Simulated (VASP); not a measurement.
A run of VASP 6.6.1 is set up as follows.

File INCAR:

```
SYSTEM = Li3SI
  PREC = Accurate
  ENCUT = 750
  EDIFF = 1E-6
  ISMEAR = 0
  SIGMA = 0.05
  LREAL = .False.
  LASPH = .True.
  NELM = 120
  ALGO = Normal
  ISIF = 2
  LWAVE = .False.
  LCHARG = .False.
  GGA = CA
  NBANDS = 19
  GGA_COMPAT = .False.
```

KPOINTS

```
Automatic mesh
0
Gamma
  4 4 4
  0 0 0
```

The input POSCAR:

```
Li3SI
1.0
    5.9200000000      0.0000000000      0.0000000000
    0.0000000000      5.9200000000      0.0000000000
    0.0000000000      0.0000000000      5.9200000000
S I Li
1 1 3
Direct
    0.0000000000      0.0000000000      0.0000000000
    0.5000000000      0.5000000000      0.5000000000
    0.5000000000      0.5000000000      0.0000000000
    0.5000000000      0.0000000000      0.5000000000
    0.0000000000      0.5000000000      0.5000000000
```

Potentials or basis: VASP PAW LDA potentials, release 64 (S, I, Li_sv).

Run with:

```sh
$ cat potpaw_LDA.64/S/POTCAR potpaw_LDA.64/I/POTCAR potpaw_LDA.64/Li_sv/POTCAR > POTCAR
$ mpirun -np 1 vasp_std > vasp.out
```

Estimate the band gap on the k mesh.

0.30 eV (least direct gap 0.37 eV).

Estimate the pressure.

-4.3 GPa.

Caveat: the cell stands under tension; semilocal functionals underestimate gaps, and a narrow one can read as zero; spin-orbit coupling is left out, which moves the levels of the heavy elements. A k mesh can miss the band edges.

The LDA single point behind this (5 atoms in its input) took 71 s of wall time on one MPI rank of Intel Xeon 8481C. The host was shared with other jobs, which can slow a run.
